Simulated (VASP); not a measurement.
# MgO (Fm-3m) in VASP: further runs

Runs on MgO. Level: r2SCAN. Tasks: single point.

Program: VASP 6.6.1. These are calculated values, not measurements. Logs are shortened: lines on timing, memory, paths and dates and some standing lists are left out, and cuts for length are marked.

### 1 The cell of the first run

It takes space group Fm-3m (No. 225, cubic). The conventional cell has a = 4.055 Å, b = 4.055 Å, c = 4.055 Å, α = 90.00°, β = 90.00°, γ = 90.00°. Mg (site symmetry m-3m) has 6 O at 2.03 Å within 2.7 Å. O (site symmetry m-3m) has 6 Mg at 2.03 Å within 2.7 Å.

### 2 Single point, r2SCAN

Contents of POSCAR:

```
MgO
1.0
    0.0000000000      2.0274860811      2.0274860811
    2.0274860811      0.0000000000      2.0274860811
    2.0274860811      2.0274860811      0.0000000000
Mg O
1 1
Direct
    0.0000000000      0.0000000000      0.0000000000
    0.5000000000      0.5000000000      0.5000000000
```

Contents of INCAR.step1:

```
SYSTEM = MgO
PREC = Accurate
ENCUT = 660
ISMEAR = 0
SIGMA = 0.02
LREAL = .FALSE.
LASPH = .TRUE.
NELM = 120
NBANDS = 11
GGA = PE
ALGO = Normal
EDIFF = 1E-5
LWAVE = .TRUE.
LCHARG = .FALSE.
GGA_COMPAT = .FALSE.
```

Contents of INCAR.step2:

```
SYSTEM = MgO
PREC = Accurate
ENCUT = 660
EDIFF = 1E-6
ISMEAR = 0
SIGMA = 0.02
LREAL = .FALSE.
LASPH = .TRUE.
NELM = 120
ALGO = Normal
ISIF = 2
LWAVE = .FALSE.
LCHARG = .FALSE.
METAGGA = R2SCAN
LMIXTAU = .TRUE.
NBANDS = 11
ISTART = 1
GGA_COMPAT = .FALSE.
```

Contents of KPOINTS:

```
regular mesh
0
G
  10 10 10
  0 0 0
```

Potentials or basis: VASP PAW PBE potentials, release 64 (Mg, O).

Command:

```console
$ cat potpaw_PBE.64/Mg/POTCAR potpaw_PBE.64/O/POTCAR > POTCAR
$ cp INCAR.step1 INCAR
$ mpirun -np 1 vasp_std > vasp.out
$ cp INCAR.step2 INCAR
$ mpirun -np 1 vasp_std > vasp.out
```

OUTCAR:

```text
SYSTEM = MgO
   PREC = Accurate
   ENCUT = 660
   EDIFF = 1E-6
   ISMEAR = 0
   LREAL = .FALSE.
   LASPH = .TRUE.
   NELM = 120
   ISIF = 2
   METAGGA = R2SCAN
   ISTART = 1

 ion  position               nearest neighbor table
   1  0.000  0.000  0.000-   2 2.03   2 2.03   2 2.03   2 2.03   2 2.03   2 2.03
   2  0.500  0.500  0.500-   1 2.03   1 2.03   1 2.03   1 2.03   1 2.03   1 2.03

  LATTYP: Found a face centered cubic cell.
 ALAT       =     4.0549721622

  Lattice vectors:

 A1 = (   0.0000000000,   2.0274860811,   2.0274860811)
 A2 = (   2.0274860811,   0.0000000000,   2.0274860811)
 A3 = (   2.0274860811,   2.0274860811,   0.0000000000)

Analysis of symmetry for initial positions (statically):
=====================================================================
 Subroutine PRICEL returns:
 Original cell was already a primitive cell.

 Routine SETGRP: Setting up the symmetry group for a
 face centered cubic supercell.

 Subroutine GETGRP returns: Found 48 space group operations
 (whereof 48 operations were pure point group operations)
 out of a pool of 48 trial point group operations.

The static configuration has the point symmetry O_h .

Analysis of symmetry for dynamics (positions and initial velocities):
=====================================================================
 Subroutine PRICEL returns:
 Original cell was already a primitive cell.

 Routine SETGRP: Setting up the symmetry group for a
 face centered cubic supercell.

 Subroutine GETGRP returns: Found 48 space group operations
 (whereof 48 operations were pure point group operations)
 out of a pool of 48 trial point group operations.

The dynamic configuration has the point symmetry O_h .

 Subroutine INISYM returns: Found 48 space group operations
 (whereof 48 operations are pure point group operations),
 and found     1 'primitive' translations

----------------------------------------------------------------------------------------

                                     Primitive cell

  volume of cell :      16.6688

  direct lattice vectors                    reciprocal lattice vectors
     0.000000000  2.027486081  2.027486081    -0.246610818  0.246610818  0.246610818
     2.027486081  0.000000000  2.027486081     0.246610818 -0.246610818  0.246610818
     2.027486081  2.027486081  0.000000000     0.246610818  0.246610818 -0.246610818

  length of vectors
     2.867298313  2.867298313  2.867298313     0.427142466  0.427142466  0.427142466

  position of ions in fractional coordinates (direct lattice)
     0.000000000  0.000000000  0.000000000
     0.500000000  0.500000000  0.500000000

  ion indices of the primitive-cell ions
   primitive index   ion index
                 1           1
                 2           2

----------------------------------------------------------------------------------------

 KPOINTS: regular mesh

Automatic generation of k-mesh.
 Grid dimensions read from file:
 generate k-points for:   10   10   10

 Generating k-lattice:

  Cartesian coordinates                     Fractional coordinates (reciprocal lattice)
    -0.024661082  0.024661082  0.024661082     0.100000000  0.000000000  0.000000000
     0.024661082 -0.024661082  0.024661082     0.000000000  0.100000000  0.000000000
     0.024661082  0.024661082 -0.024661082     0.000000000  0.000000000  0.100000000

  Length of vectors
     0.042714247  0.042714247  0.042714247

  Shift w.r.t. Gamma in fractional coordinates (k-lattice)
     0.000000000  0.000000000  0.000000000

 Subroutine IBZKPT returns following result:
 ===========================================

 Found     47 irreducible k-points:

 Following reciprocal coordinates:
            Coordinates               Weight
  0.000000  0.000000  0.000000      1.000000
  0.100000  0.000000  0.000000      8.000000
  0.200000  0.000000  0.000000      8.000000
  0.300000  0.000000  0.000000      8.000000
  0.400000  0.000000  0.000000      8.000000
  0.500000  0.000000  0.000000      4.000000
[... 16 lines left out ...]
  0.300000  0.300000  0.000000      6.000000
  0.400000  0.300000  0.000000     24.000000
 [... further k-points ...]
   k-points           NKPTS =     47   k-points in BZ     NKDIM =     47   number of bands    NBANDS=     11
   number of dos      NEDOS =    301   number of ions     NIONS =      2
   total plane-waves  NPLWV =  13824
   dimension x,y,z NGX =    24 NGY =   24 NGZ =   24
   dimension x,y,z NGXF=    48 NGYF=   48 NGZF=   48
   ions per type =               1   1
   NGX,Y,Z   is equivalent  to a cutoff of  13.92, 13.92, 13.92 a.u.
   NGXF,Y,Z  is equivalent  to a cutoff of  27.83, 27.83, 27.83 a.u.
 SYSTEM =  MgO
   PREC   = accura    normal or accurate (medium, high low for compatibility)
   ISTART =      1    job   : 0-new  1-cont  2-samecut
   ICHARG =      0    charge: 1-file 2-atom 10-const
   ISPIN  =      1    spin polarized calculation?
   LNONCOLLINEAR =      F non collinear calculations
   LSORBIT =      F    spin-orbit coupling
   LASPH  =      T    aspherical Exc in radial PAW
   ENCUT  =  660.0 eV  48.51 Ry    6.96 a.u.   6.01  6.01  6.01*2*pi/ulx,y,z
   NELM   =    120;   NELMIN=  2; NELMDL=  0     # of ELM steps
   EDIFF  = 0.1E-05   stopping-criterion for ELM
   LREAL  =      F    real-space projection
   EDIFFG = 0.1E-04   stopping-criterion for IOM
   NSW    =      0    number of steps for IOM
   IBRION =     -1    ionic relax: 0-MD 1-quasi-New 2-CG
   NFREE  =      0    steps in history (QN), initial steepest desc. (CG)
   ISIF   =      2    stress and relaxation
   ISYM   =      2    0-nonsym 1-usesym 2-fastsym
   POTIM  = 0.5000    time-step for ionic-motion
   TEBEG  =    0.0;   TEEND  =   0.0 temperature during run
   PSTRESS=    0.0 pullay stress
   NELECT =       8.0000    total number of electrons
   NUPDOWN=      -1.0000    fix difference up-down
   EMIN   =  10.00;   EMAX   =-10.00  energy-range for DOS
   EFERMI =   0.00;   METHOD = LEGACY
   ISMEAR =     0;   SIGMA  =   0.02  broadening in eV -4-tet -1-fermi 0-gaus
   EFERMI_NEDOS =   21; number of points for ismear=-14 and -15
   IALGO  =     38    algorithm
   IMIX   =      4    mixing-type and parameters
     AMIX     =   0.40;   BMIX     =  1.00
     AMIX_MAG =   1.60;   BMIX_MAG =  1.00
  volume/ion in A,a.u.               =       8.33        56.24
  Fermi-wavevector in a.u.,A,eV,Ry     =   1.281751  2.422158 22.352811  1.642885
  Thomas-Fermi vector in A             =   2.414102
   LORBIT       =      0    0 simple, 1 ext, 2 COOP (PROOUT), +10 PAW based schemes
   METAGGA = R2SCAN    functional components
   LHFCALC =     F    Hartree Fock is set to
   AEXX    =    0.0000 exact exchange contribution
   IVDW    =     0    specifies the selected vdW correction
   LEPSILON=     F    determine dielectric tensor
   LRPA    =     F    only Hartree local field effects (RPA)
 non-spin polarized calculation
 Gauss-broadening in eV      SIGMA  =   0.02
  energy-cutoff  :      660.00
  volume of cell :       16.67
 maximum number of plane-waves:       656
   NGX = 13   NGY = 13   NGZ = 13

 number of electron       7.9999998 magnetization

 Free energy of the ion-electron system (eV)
  ---------------------------------------------------
  ext. energy  EPLUGINS =         0.00000000
  ---------------------------------------------------
  free energy    TOTEN  =       -16.05618264 eV

  energy without entropy =      -16.05618264  energy(sigma->0) =      -16.05618264

 E-fermi :   3.7838     XC(G=0): -12.1918

 val. band max:        3.6653011837   @ k =   0.0000   0.0000   0.0000
 cond. band min:      10.5138809355   @ k =   0.0000   0.0000   0.0000
 fundamental gap:      6.8485797519
 Fermi energy:         3.7837760932

 k-point     1 :       0.0000    0.0000    0.0000
  band No.  band energies     occupation
      1     -15.1566      2.00000
      2       3.6653      2.00000
      3       3.6653      2.00000
      4       3.6653      2.00000
      5      10.5139      0.00000
      6      21.1721      0.00000
      7      21.1721      0.00000
      8      21.1721      0.00000
      9      25.6605      0.00000
     10      27.5543      0.00000
     11      27.5543      0.00000

 k-point     2 :       0.1000    0.0000    0.0000
  band No.  band energies     occupation
      1     -15.0305      2.00000
      2       3.0045      2.00000
      3       3.5809      2.00000
      4       3.5809      2.00000
      5      11.1231      0.00000
      6      19.8990      0.00000
      7      21.4690      0.00000
      8      21.4690      0.00000
      9      26.9839      0.00000
     10      26.9839      0.00000
     11      27.5535      0.00000

 k-point     3 :       0.2000    0.0000    0.0000
  band No.  band energies     occupation
      1     -14.6824      2.00000
      2       1.5674      2.00000
      3       3.3670      2.00000
      4       3.3670      2.00000
      5      12.3134      0.00000
      6      18.4322      0.00000
      7      22.1313      0.00000
      8      22.1313      0.00000
      9      26.3540      0.00000
     10      26.3540      0.00000
     11      29.3250      0.00000

 k-point     4 :       0.3000    0.0000    0.0000
  band No.  band energies     occupation
      1     -14.2088      2.00000
      2       0.0634      2.00000
      3       3.1166      2.00000
      4       3.1166      2.00000
      5      13.1218      0.00000
      6      18.0443      0.00000
      7      22.4967      0.00000
      8      22.4967      0.00000
      9      26.8248      0.00000
     10      26.8248      0.00000
     11      28.8272      0.00000

 k-point     5 :       0.4000    0.0000    0.0000
  band No.  band energies     occupation
      1     -13.7801      2.00000
      2      -1.0599      2.00000
      3       2.9236      2.00000
      4       2.9236      2.00000
      5      13.2789      0.00000
      6      18.5353      0.00000
      7      22.4132      0.00000
      8      22.4132      0.00000
      9      28.1797      0.00000
     10      28.2797      0.00000
     11      28.2797      0.00000
[... 211 lines left out ...]
 k-point    21 :      -0.3000    0.2000    0.0000
  band No.  band energies     occupation
      1     -13.6914      2.00000
      2      -0.3987      2.00000
      3       1.6029      2.00000
      4       2.8570      2.00000
      5      14.9494      0.00000
      6      17.5561      0.00000
      7      20.4615      0.00000
      8      23.6411      0.00000
      9      26.2650      0.00000
     10      27.6766      0.00000
     11      32.4423      0.00000

 k-point    22 :      -0.2000    0.2000    0.0000
  band No.  band energies     occupation
      1     -14.0707      2.00000
      2       0.2849      2.00000
      3       2.1327      2.00000
      4       3.1009      2.00000
      5      14.2794      0.00000
      6      17.2549      0.00000
      7      21.3207      0.00000
      8      24.1541      0.00000
      9      24.1636      0.00000
     10      27.8523      0.00000
     11      32.2271      0.00000

 k-point    23 :       0.3000    0.3000    0.0000
  band No.  band energies     occupation
      1     -13.9754      2.00000
      2       0.1943      2.00000
      3       2.5877      2.00000
      4       2.5877      2.00000
      5      14.8386      0.00000
      6      15.2878      0.00000
      7      20.6417      0.00000
      8      24.3321      0.00000
      9      24.3321      0.00000
     10      30.5126      0.00000
     11      35.1833      0.00000

 k-point    24 :       0.4000    0.3000    0.0000
  band No.  band energies     occupation
      1     -13.6787      2.00000
      2      -0.3093      2.00000
      3       2.1721      2.00000
      4       2.4161      2.00000
      5      14.9044      0.00000
      6      15.7764      0.00000
      7      19.7583      0.00000
      8      24.7400      0.00000
      9      24.9941      0.00000
     10      31.4452      0.00000
     11      34.6320      0.00000

 [... further k-points ...]
[... 5 lines left out ...]
  --------------------------------------------------------------------------------------
  -------------------------------------------------------------------------------------
  Total        2.2016841      2.2016841      2.2016841      0.0000000      0.0000000     -0.0000000
  in kB      211.6225501    211.6225501    211.6225501      0.0000000      0.0000000     -0.0000000
  external PRESSURE =     211.6225501 kB  Pullay stress =       0.0000000 kB

 VOLUME and BASIS-vectors are now :
 -----------------------------------------------------------------------------
  energy-cutoff  :      660.00
  volume of cell :       16.67
      direct lattice vectors                 reciprocal lattice vectors
     0.000000000  2.027486081  2.027486081    -0.246610818  0.246610818  0.246610818
     2.027486081  0.000000000  2.027486081     0.246610818 -0.246610818  0.246610818
     2.027486081  2.027486081  0.000000000     0.246610818  0.246610818 -0.246610818

 POSITION                                       TOTAL-FORCE (eV/Angst)
 -----------------------------------------------------------------------------------
      0.00000      0.00000      0.00000        -0.000000     -0.000000     -0.000000
      2.02749      2.02749      2.02749         0.000000      0.000000      0.000000
 -----------------------------------------------------------------------------------
    total drift:                               -0.000000     -0.000000      0.000000

  FREE ENERGIE OF THE ION-ELECTRON SYSTEM (eV)
  ---------------------------------------------------
  free  energy   TOTEN  =       -16.0561826439 eV

  energy  without entropy=      -16.0561826439  energy(sigma->0) =      -16.05618264
```

Run time: 44 s. Hardware: 1 thread of Intel Xeon (Emerald Rapids), shared host; peak memory 0.15 GiB.

Results:

* Free energy: -16.0562 eV
* Pressure: 21.2 GPa
* Band gap on the k mesh: 6.85 eV

Levels at points of the mesh, in eV from the valence-band top:
```tsv
k point	band 1	band 2	band 3	band 4	band 5	band 6	band 7	band 8
(0.00, 0.00, 0.00)	-18.82	0.00	0.00	0.00	6.85	17.51	17.51	17.51
(0.50, 0.00, 0.00)	-17.27	-5.15	-0.81	-0.81	9.59	15.20	18.67	18.67
(0.50, 0.50, 0.00)	-16.98	-4.59	-1.54	-1.54	10.17	12.41	15.62	22.26
```

Caveat: the cell stands under pressure; the PAW data sets were made with another functional, which shifts forces and pressure a little.

### 3 Single point, r2SCAN

POSCAR is that of step 2.

Contents of INCAR.step1:

```
PREC     = Accurate       # precision mode
ENCUT    = 660            # plane-wave cutoff, eV
ISMEAR   = 0              # smearing method
SIGMA    = 0.02           # smearing width, eV
LREAL    = F              # projectors in reciprocal space
LASPH    = T              # aspherical terms in the spheres
NELM     = 120            # most SCF steps
NBANDS   = 11             # bands
GGA      = PE             # functional
ALGO     = Normal         # electronic algorithm
EDIFF    = 1E-5           # SCF threshold, eV
LWAVE    = T              # write WAVECAR
LCHARG   = F              # write CHGCAR
GGA_COMPAT= F
```

Contents of INCAR.step2:

```
PREC     = Accurate       # precision mode
ENCUT    = 660            # plane-wave cutoff, eV
EDIFF    = 1E-6           # SCF threshold, eV
ISMEAR   = 0              # smearing method
SIGMA    = 0.02           # smearing width, eV
LREAL    = F              # projectors in reciprocal space
LASPH    = T              # aspherical terms in the spheres
NELM     = 120            # most SCF steps
ALGO     = Normal         # electronic algorithm
ISIF     = 2              # what is computed and relaxed
LWAVE    = F              # write WAVECAR
LCHARG   = F              # write CHGCAR
METAGGA  = R2SCAN         # meta-GGA
LMIXTAU  = T            
NBANDS   = 11             # bands
ISTART   = 1            
GGA_COMPAT= F
```

Contents of KPOINTS:

```
regular mesh
0
Gamma
  10 10 10
```

Potentials or basis: VASP PAW PBE potentials, release 64 (Mg, O).

Command:

```console
$ cat potpaw_PBE.64/Mg/POTCAR potpaw_PBE.64/O/POTCAR > POTCAR
$ cp INCAR.step1 INCAR
$ mpirun -np 1 vasp_std > vasp.out
$ cp INCAR.step2 INCAR
$ mpirun -np 1 vasp_std > vasp.out
```

Run time: 46 s. Hardware: 1 thread of Intel Xeon 8481C, shared host; peak memory 0.15 GiB.

Results (log left out):

* Free energy: -16.0562 eV
* Pressure: 21.2 GPa
* Band gap on the k mesh: 6.85 eV

Levels at points of the mesh, in eV from the valence-band top:
```tsv
k point	band 2	band 3	band 4	band 5	band 6	band 7
(0.00, 0.00, 0.00)	0.00	0.00	0.00	6.85	17.51	17.51
(0.50, 0.00, 0.00)	-5.15	-0.81	-0.81	9.59	15.20	18.67
(0.50, 0.50, 0.00)	-4.59	-1.54	-1.54	10.17	12.41	15.62
```

Caveat: the cell stands under pressure; the PAW data sets were made with another functional, which shifts forces and pressure a little. r2SCAN opens gaps a little over a GGA but as a rule still falls short of measured ones.
